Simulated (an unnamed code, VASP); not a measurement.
# Two plane-wave programs on LiNbO3

```
CELL_PARAMETERS angstrom
2.57510 1.48673 4.48312
-2.57510 1.48673 4.48312
0.00000 -2.97347 4.48312
ATOMIC_POSITIONS crystal
Li 0.27604 0.27604 0.27604
Li 0.77604 0.77604 0.77604
Nb 0.99587 0.99587 0.99587
Nb 0.49587 0.49587 0.49587
O 0.10053 0.36317 0.71370
O 0.71370 0.10053 0.36317
O 0.36317 0.71370 0.10053
O 0.21370 0.86317 0.60053
O 0.86317 0.60053 0.21370
O 0.60053 0.21370 0.86317
```

Change from the starting cell: z stretched by -3 %, ions relaxed.

Alike in both runs: functional PBE; k mesh 7 × 7 × 7; occupations fermi-dirac, width 0.02 eV; no spin polarisation.

The unnamed code relaxed the structure, and its values are those at the end. VASP's run is a single point on that final structure, the one shown.

```csv
,VASP,unnamed code
version,VASP 6.6.1,unnamed code
potentials or method,"VASP PAW PBE potentials, release 64 (Li_sv, Nb_sv, O)","plane-wave PAW, scalar-relativistic"
plane-wave cutoff (eV),520,420
valence electrons in the cell,68,68
```

```tsv
	VASP	unnamed code	unnamed code less VASP
gap on the k mesh at the Fermi level (eV)	3.59	3.60	+0.015
rms of the force components (eV/Å)	0.009	0.005	-0.0032
```

The functional is the same, so the differences come from potentials, cutoffs and numerics. The unnamed code's warnings: stress scf threshold loose.

Noted on VASP's run: the cutoff is under 1.25 times that of the potentials, so the pressure is a little rough.

How long it took:

|  | unnamed code | VASP |
| --- | --- | --- |
| wall time | 11 s | not given |
| run on | 4 threads | 1 core |
| processor | Intel Xeon 6975P-C (Granite Rapids) | Intel Xeon Platinum 8559C (Emerald Rapids) |
| launch command | `dft run input.yaml --threads 4 --pin off --max-ram 8192MiB --backend cpu --events-out ev --progress --plain --runs-dir out` | `mpirun -np 1 vasp_std > vasp.out` |

Each run was timed once on a host shared with other jobs, which can slow it. The unnamed code's time covers its whole relaxation, of 6 steps. The unnamed code was a development build. These times show the scale of the cost.
